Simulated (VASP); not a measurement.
Here is a VASP 6.6.1 calculation.

File INCAR:

```
  PREC = Accurate
  ENCUT = 420
  EDIFF = 1E-6
  ISMEAR = 0
  SIGMA = 0.04
  LREAL = False
  LASPH = True
  NELM = 120
  ALGO = Normal
  ISIF = 2
  LWAVE = False
  LCHARG = False
  LDIPOL = True
  IDIPOL = 3
  DIPOL = 0.5 0.5 0.603
  GGA = PE
  IVDW = 12
  NBANDS = 11
  GGA_COMPAT = False
  NELMDL = -8
```

File KPOINTS:

```
regular mesh
0
Gamma
  12 12 1
```

Contents of POSCAR:

```
BP
1.0
    3.2056406790      0.0000000000      0.0000000000
   -1.6028203395      2.7761662634      0.0000000000
    0.0000000000      0.0000000000     18.2000000000
B P
1 1
Direct
    0.0000000000      0.0000000000      0.6029474405
    0.6666666667      0.3333333333      0.6025642985
```

Potentials or basis: VASP PAW PBE potentials, release 64 (B, P).

Run with:

```bash
$ cat potpaw_PBE.64/B/POTCAR potpaw_PBE.64/P/POTCAR > POTCAR
$ mpirun -np 1 vasp_std > vasp.out
```

Q: Predict the dispersion energy per atom.

A: -0.129 eV.

Q: What does it give for the band gap on the k mesh?

A: 0.90 eV, direct.

Forces on the atoms (eV/Å):
```
B    0.000  0.000 -0.018
P    0.000  0.000  0.018
```

Cost: the PBE+D3(BJ) single point behind this (2 atoms in its input) needed 35 s on one MPI rank of Intel Xeon Platinum 8259CL (Skylake/Cascade Lake). The host was shared with other jobs.
